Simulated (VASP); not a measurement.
# NbH2 (Fm-3m) in VASP: a series of runs

Runs on NbH2. Level: r2SCAN. Tasks: single point, relaxation of cell and atoms, relaxation of the atoms.

Program: VASP 6.6.1. These are calculated values, not measurements. Logs are shortened: lines on timing, memory, paths and dates and some standing lists are left out, and cuts for length are marked.

**1. The cell of the first run**

It takes space group Fm-3m (No. 225, cubic). Conventional cell: a = 4.609 Å, b = 4.609 Å, c = 4.609 Å, α = 90.00°, β = 90.00°, γ = 90.00°. Nb (site symmetry m-3m) has 8 H at 2.00 Å within 2.6 Å. H (site symmetry -43m) has 4 Nb at 2.00 Å and 6 H at 2.30 Å within 2.6 Å.

**2. Single point, r2SCAN**

POSCAR

```
NbH2
1.0
    0.0000000000      2.3042705400      2.3042705400
    2.3042705400      0.0000000000      2.3042705400
    2.3042705400      2.3042705400      0.0000000000
Nb H
1 2
Direct
    0.0000000000      0.0000000000      0.0000000000
    0.2500000000      0.2500000000      0.2500000000
    0.7500000000      0.7500000000      0.7500000000
```

INCAR.step1

```
PREC = Accurate ; ENCUT = 520
ISMEAR = -1 ; SIGMA = 0.1
LREAL = F ; LASPH = T
NELM = 60 ; NBANDS = 14
GGA = PE ; ALGO = Normal
EDIFF = 1E-4 ; LWAVE = T
LCHARG = F
```

INCAR.step2

```
PREC = Accurate ; ENCUT = 520
EDIFF = 1E-6 ; ISMEAR = -1
SIGMA = 0.1 ; LREAL = F
LASPH = T ; NELM = 60
ALGO = Normal ; ISIF = 2
LWAVE = F ; LCHARG = F
METAGGA = R2SCAN ; LMIXTAU = T
NBANDS = 14 ; ISTART = 1
```

KPOINTS

```
Automatic mesh
0
Gamma
  13 13 13
```

Potentials or basis: VASP PAW PBE potentials, release 64 (Nb_sv, H).

Started as:

```
$ cat potpaw_PBE.64/Nb_sv/POTCAR potpaw_PBE.64/H/POTCAR > POTCAR
$ cp INCAR.step1 INCAR
$ mpirun -np 1 vasp_std > vasp.out
$ cp INCAR.step2 INCAR
$ mpirun -np 1 vasp_std > vasp.out
```

OUTCAR:

```text
PREC = Accurate
   ENCUT = 520
   EDIFF = 1E-6
   ISMEAR = -1
   LREAL = F
   LASPH = T
   NELM = 60
   ISIF = 2
   METAGGA = R2SCAN
   ISTART = 1

 ion  position               nearest neighbor table
   1  0.000  0.000  0.000-
   2  0.250  0.250  0.250-
   3  0.750  0.750  0.750-

  LATTYP: Found a face centered cubic cell.
 ALAT       =     4.6085410800

  Lattice vectors:

 A1 = (   0.0000000000,   2.3042705400,   2.3042705400)
 A2 = (   2.3042705400,   0.0000000000,   2.3042705400)
 A3 = (   2.3042705400,   2.3042705400,   0.0000000000)

Analysis of symmetry for initial positions (statically):
=====================================================================
 Subroutine PRICEL returns:
 Original cell was already a primitive cell.

 Routine SETGRP: Setting up the symmetry group for a
 face centered cubic supercell.

 Subroutine GETGRP returns: Found 48 space group operations
 (whereof 48 operations were pure point group operations)
 out of a pool of 48 trial point group operations.

The static configuration has the point symmetry O_h .

Analysis of symmetry for dynamics (positions and initial velocities):
=====================================================================
 Subroutine PRICEL returns:
 Original cell was already a primitive cell.

 Routine SETGRP: Setting up the symmetry group for a
 face centered cubic supercell.

 Subroutine GETGRP returns: Found 48 space group operations
 (whereof 48 operations were pure point group operations)
 out of a pool of 48 trial point group operations.

The dynamic configuration has the point symmetry O_h .

 Subroutine INISYM returns: Found 48 space group operations
 (whereof 48 operations are pure point group operations),
 and found     1 'primitive' translations

----------------------------------------------------------------------------------------

                                     Primitive cell

  volume of cell :      24.4698

  direct lattice vectors                    reciprocal lattice vectors
     0.000000000  2.304270540  2.304270540    -0.216988410  0.216988410  0.216988410
     2.304270540  0.000000000  2.304270540     0.216988410 -0.216988410  0.216988410
     2.304270540  2.304270540  0.000000000     0.216988410  0.216988410 -0.216988410

  length of vectors
     3.258730649  3.258730649  3.258730649     0.375834950  0.375834950  0.375834950

  position of ions in fractional coordinates (direct lattice)
     0.000000000  0.000000000  0.000000000
     0.250000000  0.250000000  0.250000000
     0.750000000  0.750000000  0.750000000

  ion indices of the primitive-cell ions
   primitive index   ion index
                 1           1
                 2           2
                 3           3

----------------------------------------------------------------------------------------

 KPOINTS: Automatic mesh

Automatic generation of k-mesh.
 Grid dimensions read from file:
 generate k-points for:   13   13   13

 Generating k-lattice:

  Cartesian coordinates                     Fractional coordinates (reciprocal lattice)
    -0.016691416  0.016691416  0.016691416     0.076923077  0.000000000  0.000000000
     0.016691416 -0.016691416  0.016691416     0.000000000  0.076923077  0.000000000
     0.016691416  0.016691416 -0.016691416     0.000000000  0.000000000  0.076923077

  Length of vectors
     0.028910381  0.028910381  0.028910381

  Shift w.r.t. Gamma in fractional coordinates (k-lattice)
     0.000000000  0.000000000  0.000000000

 Subroutine IBZKPT returns following result:
 ===========================================

 Found     84 irreducible k-points:

 Following reciprocal coordinates:
            Coordinates               Weight
  0.000000  0.000000  0.000000      1.000000
  0.076923  0.000000  0.000000      8.000000
  0.153846  0.000000  0.000000      8.000000
  0.230769  0.000000  0.000000      8.000000
  0.307692  0.000000  0.000000      8.000000
  0.384615  0.000000  0.000000      8.000000
[... 16 lines left out ...]
  0.384615  0.153846  0.000000     24.000000
  0.461538  0.153846  0.000000     24.000000
 [... further k-points ...]
   k-points           NKPTS =     84   k-points in BZ     NKDIM =     84   number of bands    NBANDS=     14
   number of dos      NEDOS =    301   number of ions     NIONS =      3
   total plane-waves  NPLWV =  13824
   dimension x,y,z NGX =    24 NGY =   24 NGZ =   24
   dimension x,y,z NGXF=    48 NGYF=   48 NGZF=   48
   ions per type =               1   2
   NGX,Y,Z   is equivalent  to a cutoff of  12.24, 12.24, 12.24 a.u.
   NGXF,Y,Z  is equivalent  to a cutoff of  24.49, 24.49, 24.49 a.u.
 SYSTEM =  unknown system
   PREC   = accura    normal or accurate (medium, high low for compatibility)
   ISTART =      1    job   : 0-new  1-cont  2-samecut
   ICHARG =      0    charge: 1-file 2-atom 10-const
   ISPIN  =      1    spin polarized calculation?
   LNONCOLLINEAR =      F non collinear calculations
   LSORBIT =      F    spin-orbit coupling
   LASPH  =      T    aspherical Exc in radial PAW
   ENCUT  =  520.0 eV  38.22 Ry    6.18 a.u.   6.06  6.06  6.06*2*pi/ulx,y,z
   NELM   =     60;   NELMIN=  2; NELMDL=  0     # of ELM steps
   EDIFF  = 0.1E-05   stopping-criterion for ELM
   LREAL  =      F    real-space projection
   EDIFFG = 0.1E-04   stopping-criterion for IOM
   NSW    =      0    number of steps for IOM
   IBRION =     -1    ionic relax: 0-MD 1-quasi-New 2-CG
   NFREE  =      0    steps in history (QN), initial steepest desc. (CG)
   ISIF   =      2    stress and relaxation
   ISYM   =      2    0-nonsym 1-usesym 2-fastsym
   POTIM  = 0.5000    time-step for ionic-motion
   TEBEG  =    0.0;   TEEND  =   0.0 temperature during run
   PSTRESS=    0.0 pullay stress
   NELECT =      15.0000    total number of electrons
   NUPDOWN=      -1.0000    fix difference up-down
   EMIN   =  10.00;   EMAX   =-10.00  energy-range for DOS
   EFERMI =   0.00;   METHOD = LEGACY
   ISMEAR =    -1;   SIGMA  =   0.10  broadening in eV -4-tet -1-fermi 0-gaus
   EFERMI_NEDOS =   21; number of points for ismear=-14 and -15
   IALGO  =     38    algorithm
   IMIX   =      4    mixing-type and parameters
     AMIX     =   0.40;   BMIX     =  1.00
     AMIX_MAG =   1.60;   BMIX_MAG =  1.00
  volume/ion in A,a.u.               =       8.16        55.04
  Fermi-wavevector in a.u.,A,eV,Ry     =   1.390684  2.628012 26.313694  1.934002
  Thomas-Fermi vector in A             =   2.514595
   LORBIT       =      0    0 simple, 1 ext, 2 COOP (PROOUT), +10 PAW based schemes
   METAGGA = R2SCAN    functional components
   LHFCALC =     F    Hartree Fock is set to
   AEXX    =    0.0000 exact exchange contribution
   IVDW    =     0    specifies the selected vdW correction
   LEPSILON=     F    determine dielectric tensor
   LRPA    =     F    only Hartree local field effects (RPA)
 non-spin polarized calculation
  energy-cutoff  :      520.00
  volume of cell :       24.47
 maximum number of plane-waves:       670
   NGX = 13   NGY = 13   NGZ = 13

 number of electron      15.0000003 magnetization

 Free energy of the ion-electron system (eV)
  ---------------------------------------------------
  ext. energy  EPLUGINS =         0.00000000
  ---------------------------------------------------
  free energy    TOTEN  =       -32.56121111 eV

  energy without entropy =      -32.52586620  energy(sigma->0) =      -32.54353865

 E-fermi :   9.7030     XC(G=0): -12.7718

 val. band max:        9.6972305956   @ k =   0.2308   0.1538   0.0000
 cond. band min:       9.7064705883   @ k =  -0.4615   0.2308   0.0000
 fundamental gap:      0.0092399927
 Fermi energy:         9.7030417529

 k-point     1 :       0.0000    0.0000    0.0000
  band No.  band energies     occupation
      1     -47.6809      2.00000
      2     -22.7488      2.00000
      3     -22.7488      2.00000
      4     -22.7488      2.00000
      5      -1.4751      2.00000
      6       8.2133      2.00000
      7       8.3529      2.00000
      8       8.3529      2.00000
      9       8.3529      2.00000
     10      10.9654      0.00001
     11      10.9654      0.00001
     12      22.3578      0.00000
     13      23.6469      0.00000
     14      23.6469      0.00000

 k-point     2 :       0.0769    0.0000    0.0000
  band No.  band energies     occupation
      1     -47.6763      2.00000
      2     -22.7879      2.00000
      3     -22.7535      2.00000
      4     -22.7535      2.00000
      5      -1.3129      2.00000
      6       6.7532      2.00000
      7       8.4354      1.99999
      8       8.4354      1.99999
      9      10.0086      0.09000
     10      10.8993      0.00001
     11      10.8993      0.00001
     12      21.0461      0.00000
     13      23.9609      0.00000
     14      23.9609      0.00000

 k-point     3 :       0.1538    0.0000    0.0000
  band No.  band energies     occupation
      1     -47.6636      2.00000
      2     -22.8951      2.00000
      3     -22.7666      2.00000
      4     -22.7666      2.00000
      5      -0.8579      2.00000
      6       5.4893      2.00000
      7       8.6322      1.99996
      8       8.6322      1.99996
      9      10.7855      0.00004
     10      10.7855      0.00004
     11      11.8197      0.00000
     12      19.5718      0.00000
     13      24.8405      0.00000
     14      24.8405      0.00000
[... 324 lines left out ...]
 k-point    23 :       0.3846    0.1538    0.0000
  band No.  band energies     occupation
      1     -47.6106      2.00000
      2     -23.2343      2.00000
      3     -22.8733      2.00000
      4     -22.8554      2.00000
      5       1.1353      2.00000
      6       3.4584      2.00000
      7       8.0976      2.00000
      8       9.2509      1.97848
      9      11.0599      0.00000
     10      12.0994      0.00000
     11      15.8982      0.00000
     12      18.1035      0.00000
     13      19.8716      0.00000
     14      22.2501      0.00000

 k-point    24 :       0.4615    0.1538    0.0000
  band No.  band energies     occupation
      1     -47.5982      2.00000
      2     -23.3183      2.00000
      3     -22.9054      2.00000
      4     -22.8611      2.00000
      5       1.3938      2.00000
      6       3.6187      2.00000
      7       7.8334      2.00000
      8       9.1331      1.99333
      9      11.9656      0.00000
     10      12.3716      0.00000
     11      15.8812      0.00000
     12      17.0206      0.00000
     13      19.7419      0.00000
     14      21.7227      0.00000

 [... further k-points ...]

------------------------ aborting loop because EDIFF is reached ----------------------------------------

  FORCE on cell =-STRESS in cart. coord.  units (eV):
  Direction    XX          YY          ZZ          XY          YZ          ZX
  --------------------------------------------------------------------------------------
  -------------------------------------------------------------------------------------
  Total       -1.0782692     -1.0782692     -1.0782692      0.0000000      0.0000000      0.0000000
  in kB      -70.6004378    -70.6004378    -70.6004378      0.0000000      0.0000000      0.0000000
  external PRESSURE =     -70.6004378 kB  Pullay stress =       0.0000000 kB

 VOLUME and BASIS-vectors are now :
 -----------------------------------------------------------------------------
  energy-cutoff  :      520.00
  volume of cell :       24.47
      direct lattice vectors                 reciprocal lattice vectors
     0.000000000  2.304270540  2.304270540    -0.216988410  0.216988410  0.216988410
     2.304270540  0.000000000  2.304270540     0.216988410 -0.216988410  0.216988410
     2.304270540  2.304270540  0.000000000     0.216988410  0.216988410 -0.216988410

 POSITION                                       TOTAL-FORCE (eV/Angst)
 -----------------------------------------------------------------------------------
      0.00000      0.00000      0.00000        -0.000000     -0.000000     -0.000000
      1.15214      1.15214      1.15214        -0.000000     -0.000000      0.000000
      3.45641      3.45641      3.45641         0.000000      0.000000     -0.000000
 -----------------------------------------------------------------------------------
    total drift:                               -0.000000      0.000000      0.000000

  FREE ENERGIE OF THE ION-ELECTRON SYSTEM (eV)
  ---------------------------------------------------
  free  energy   TOTEN  =       -32.5612111069 eV

  energy  without entropy=      -32.5258662017  energy(sigma->0) =      -32.54353865
```

Wall time 35 s (1 thread of Intel Xeon 6975P-C (Granite Rapids), shared host); peak memory 0.16 GiB.

Results:

```
Free energy            : -32.5612 eV
Pressure               : -7.1 GPa
Band gap on the k mesh : zero (an odd number of electrons rules out a gap without spin polarisation)
```

Levels at points of the mesh, in eV from the Fermi level:
```
           k point  band 4  band 5  band 6  band 7  band 8  band 9  band 10  band 11  band 12  band 13
(0.00, 0.00, 0.00)  -32.45  -11.18   -1.49   -1.35   -1.35   -1.35     1.26     1.26    12.65    13.94
```

Caveat: the cell stands under tension; the PAW data sets were made with another functional, which shifts forces and pressure a little; an odd number of electrons without spin polarisation forces a metal; a magnetic or distorted state may lie lower.

**3. Single point, r2SCAN**

This run uses another cell than the first one, of 8.31 Å³/atom.

POSCAR

```
NbH2
1.0
    0.0000000000      2.3189478200      2.3189478200
    2.3189478200      0.0000000000      2.3189478200
    2.3189478200      2.3189478200      0.0000000000
Nb H
1 2
Direct
    0.0000000000      0.0000000000      0.0000000000
    0.2500000000      0.2500000000      0.2500000000
    0.7500000000      0.7500000000      0.7500000000
```

INCAR.step1

```
PREC = Accurate
ENCUT = 520
ISMEAR = -1
SIGMA = 0.1
LREAL = F
LASPH = T
NELM = 80
NBANDS = 14
GGA = PE
ALGO = Normal
EDIFF = 1E-4
LWAVE = T
LCHARG = F
```

INCAR.step2

```
PREC = Accurate
ENCUT = 520
EDIFF = 1E-7
ISMEAR = -1
SIGMA = 0.1
LREAL = F
LASPH = T
NELM = 80
ALGO = Normal
ISIF = 2
LWAVE = F
LCHARG = F
METAGGA = R2SCAN
LMIXTAU = T
NBANDS = 14
ISTART = 1
```

KPOINTS is that of step 2.

Potentials or basis: VASP PAW PBE potentials, release 64 (Nb_sv, H).

Started as:

```
$ cat potpaw_PBE.64/Nb_sv/POTCAR potpaw_PBE.64/H/POTCAR > POTCAR
$ cp INCAR.step1 INCAR
$ mpirun -np 1 vasp_std > vasp.out
$ cp INCAR.step2 INCAR
$ mpirun -np 1 vasp_std > vasp.out
```

Wall time 36 s (1 thread of Intel Xeon 6975P-C (Granite Rapids), shared host); peak memory 0.16 GiB.

Results (log left out):

| Property | Result |
| --- | --- |
| Free energy | -32.5367 eV |
| Pressure | -9.9 GPa |
| Band gap on the k mesh | zero (an odd number of electrons rules out a gap without spin polarisation) |

Levels at points of the mesh, in eV from the Fermi level:
```
           k point  band 4  band 5  band 6  band 7  band 8  band 9  band 10  band 11  band 12  band 13
(0.00, 0.00, 0.00)  -32.49  -11.07   -1.46   -1.32   -1.32   -1.32     1.23     1.23    12.55    13.86
```

Caveat: the cell stands under tension; the PAW data sets were made with another functional, which shifts forces and pressure a little; an odd number of electrons without spin polarisation forces a metal; a magnetic or distorted state may lie lower.

(Continued in part 2 of 2.)

The gap in the log of VASP goes by the Fermi energy; the results here count the filled bands.